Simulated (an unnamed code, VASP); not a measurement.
**Two plane-wave programs on KTaO3**

```xyz
5
Lattice="3.9883 0.0000 0.0000 0.0000 3.9883 0.0000 0.0000 0.0000 3.9883" Properties=species:S:1:pos:R:3 pbc="T T T"
Ta    0.0000    0.0000    0.0000
K     1.9942    1.9942    1.9942
O     0.0000    0.0000    1.9942
O     0.0000    1.9942    0.0000
O     1.9942    0.0000    0.0000
```

Alike in both runs: functional r2SCAN; k mesh 7 × 7 × 7; occupations fermi-dirac, width 0.05 eV; non-collinear spin, spin-orbit coupling.

|  | VASP | unnamed code |
| --- | --- | --- |
| version | VASP 6.6.1 | unnamed code |
| potentials or method | VASP PAW PBE potentials, release 64 (Ta_pv, K_sv, O) | unnamed-code PAW |
| plane-wave cutoff (eV) | 520 | 500 |
| valence electrons in the cell | 38 | 40 |
| task | single point | band structure |

```csv
,VASP,unnamed code,unnamed code less VASP
pressure (GPa),1.4,0.1,-1.34
```

VASP's potentials were made for PBE, not for r2SCAN. With one functional, cell and mesh, what is left measures potentials, basis and numerics. VASP's potentials hold 38 valence electrons a cell and the unnamed code's 40, so a difference there can come from the potentials and not from the codes.

Noted on the unnamed code's run: the k mesh misses the band edges, so the gap on the mesh is wider than the one along the path.

Time and hardware:

|  | VASP | unnamed code |
| --- | --- | --- |
| wall time | not given | 52 s |
| run on | 1 core | 2 threads |
| processor | Intel Xeon 8259CL | Arm Neoverse V1 |
| launch command | `mpirun -np 1 vasp_ncl > vasp.out` | `dft run input.yaml --threads 2 --pin off --max-ram 5632MiB --backend cpu --events-out ev --progress --plain --runs-dir out` |

Each time is that of a single run on a shared host, so it is rough. A time includes anything else that the run computed. The unnamed code was a development build. These times show the scale of the cost.
